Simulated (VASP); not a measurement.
Write the native input for VASP 6.6.1 that does the following.

* Task: single point
* Functional: PBE
* Potentials or basis: VASP PAW PBE potentials, release 64 (K_sv, Br)
* Cutoff: 520 eV
* k mesh: 1 × 1 × 11
* Occupations: gaussian, width 0.05 eV
* Spin: collinear spin, ferromagnetic start
* Starting moments: [0.5, 0.5] μB
* Dipole correction: no
* Further INCAR settings: ALGO = Normal; EDIFF = 1e-06; NBANDS = 19

The structure of KBr lies in POSCAR:

```
KBr
1.0
    9.0000000000      0.0000000000      0.0000000000
    0.0000000000      9.3000000000      0.0000000000
    0.0000000000      0.0000000000      6.0385183196
K Br
1 1
Direct
    0.5000000000      0.5000000000     -0.0174922435
    0.5000000000      0.5000000000      0.4824922435
```

The input as run:

INCAR

```
SYSTEM = KBr
  PREC = Accurate
  ENCUT = 520
  EDIFF = 1E-6
  ISMEAR = 0
  SIGMA = 0.05
  LREAL = .FALSE.
  LASPH = .TRUE.
  NELM = 150
  ALGO = Normal
  ISIF = 2
  LWAVE = .FALSE.
  LCHARG = .TRUE.
  ISPIN = 2
  MAGMOM = 0.5 0.5
  LORBIT = 11
  GGA = PE
  LELF = .TRUE.
  LVHAR = .TRUE.
  NBANDS = 19
```

KPOINTS

```
Automatic mesh
0
G
  1 1 11
  0 0 0
```

Potentials or basis: VASP PAW PBE potentials, release 64 (K_sv, Br).

The run is started by

```console
$ cat potpaw_PBE.64/K_sv/POTCAR potpaw_PBE.64/Br/POTCAR > POTCAR
$ mpirun -np 1 vasp_std > vasp.out
```

Results of the run:

```yaml
Band_gap_on_the_k_mesh: 4.12 eV, direct
Net_moment: 0.00 μB per cell
Valence_electrons_inside_the_program's_atomic_spheres: K 7.56; Br 4.89
```

Run time: 2.9 min on 1 thread of AMD EPYC 9R45 96-Core Processor (Zen 5), with other jobs on the host, peak memory 0.7 GiB.
